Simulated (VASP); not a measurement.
Lu2SeO2, 5 atoms in the cell. The structure is trigonal, space group P-3m1 (No. 164). Conventional cell: a = 3.698 Å, b = 3.698 Å, c = 6.602 Å, α = 90.00°, β = 90.00°, γ = 120.00°. Lu (site symmetry 3m) has 4 O at 2.20 to 2.22 Å and 3 Se at 2.87 Å within 2.9 Å. Within 3.8 Å of Se (site symmetry -3m) lie 6 Lu at 2.87 Å and 6 O at 3.26 Å and 6 Se at 3.70 Å. Within 2.9 Å of O (site symmetry 3m) lie 4 Lu at 2.20 to 2.22 Å and 3 O at 2.71 Å. 

```yaml
Program: VASP 6.6.1
Task: single point
Functional: PBEsol
Potentials_or_basis: VASP PAW PBE potentials, release 64 (Lu, Se, O)
Cutoff: 520 eV
k_mesh: 6 × 6 × 4
Occupations: gaussian, width 0.01 eV
Spin: no spin polarisation
Dipole_correction: no
Further_INCAR_settings: ALGO = Normal; EDIFF = 1e-07; NBANDS = 42
```

Potentials or basis: VASP PAW PBE potentials, release 64 (Lu, Se, O).

Run with:

```bash
$ cat potpaw_PBE.64/Lu/POTCAR potpaw_PBE.64/Se/POTCAR potpaw_PBE.64/O/POTCAR > POTCAR
$ mpirun -np 1 vasp_std > vasp.out
```

Hardware: 1 thread of Intel(R) Xeon(R) Platinum 8488C (Sapphire Rapids), with other jobs on the host.

Question: How long does it take, and how much memory?

Answer: It took 120 s on 1 thread of Intel(R) Xeon(R) Platinum 8488C (Sapphire Rapids) (shared host), peak memory 0.23 GiB. Counts: scf iterations 18, k points 24.
